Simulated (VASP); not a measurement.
Input of a VASP 6.6.1 run:

Contents of POSCAR:

```
Ca3CdF8
1.0
    3.8394894788     -5.4268059868      0.0000000000
    3.8394894788      5.4268059868      0.0000000000
    0.0000000000      0.0000000000      3.8351425903
Cd F Ca
1 8 3
Direct
    0.0000000000      0.0000000000      0.0000000000
    0.3746346776      0.6253653224      0.5000000000
    0.1243384212      0.8756615788      0.5000000000
    0.8757082325      0.6261540446      0.0000000000
    0.6261540446      0.8757082325      0.0000000000
    0.3738459554      0.1242917675      0.0000000000
    0.1242917675      0.3738459554      0.0000000000
    0.8756615788      0.1243384212      0.5000000000
    0.6253653224      0.3746346776      0.5000000000
    0.5000000000      0.0000000000      0.5000000000
    0.0000000000      0.5000000000      0.5000000000
    0.5000000000      0.5000000000      0.0000000000
```

File INCAR.step1:

```
PREC     = Accurate       # precision mode
ENCUT    = 520            # plane-wave cutoff, eV
ISMEAR   = -1             # smearing method
SIGMA    = 0.02           # smearing width, eV
LREAL    = False          # projectors in reciprocal space
LASPH    = True           # aspherical terms in the spheres
NELM     = 80             # most SCF steps
NBANDS   = 61             # bands
GGA      = PE             # functional
ALGO     = Normal         # electronic algorithm
EDIFF    = 1E-4           # SCF threshold, eV
LWAVE    = True           # write WAVECAR
LCHARG   = False          # write CHGCAR
```

INCAR.step2

```
PREC     = Accurate       # precision mode
ENCUT    = 520            # plane-wave cutoff, eV
EDIFF    = 1E-6           # SCF threshold, eV
ISMEAR   = -1             # smearing method
SIGMA    = 0.02           # smearing width, eV
LREAL    = False          # projectors in reciprocal space
LASPH    = True           # aspherical terms in the spheres
NELM     = 80             # most SCF steps
ALGO     = Normal         # electronic algorithm
ISIF     = 2              # what is computed and relaxed
LWAVE    = False          # write WAVECAR
LCHARG   = True           # write CHGCAR
METAGGA  = R2SCAN         # meta-GGA
LMIXTAU  = True         
LELF     = True           # ELF
LVHAR    = True         
NBANDS   = 61             # bands
ISTART   = 1
```

The input KPOINTS:

```
Automatic mesh
0
Gamma
  4 4 6
```

Potentials or basis: VASP PAW PBE potentials, release 64 (Cd, F, Ca_sv).

Run with:

```bash
$ cat potpaw_PBE.64/Cd/POTCAR potpaw_PBE.64/F/POTCAR potpaw_PBE.64/Ca_sv/POTCAR > POTCAR
$ cp INCAR.step1 INCAR
$ mpirun -np 1 vasp_std > vasp.out
$ cp INCAR.step2 INCAR
$ mpirun -np 1 vasp_std > vasp.out
```

(1) What does it give for the largest force?

(2) Predict the band gap on the k mesh.

(3) Estimate the pressure.

Results:

(1) 0.015 eV/Å.

(2) 5.99 eV (least direct gap 6.05 eV).

(3) 0.7 GPa.

Caveat: the PAW data sets were made with another functional, which shifts forces and pressure a little.

Timing: the r2SCAN single point behind this (12 atoms in its input) needed 8 min of wall time on one MPI rank of Intel Xeon 6975P-C (Granite Rapids). The host was shared with other jobs, which can slow a run.
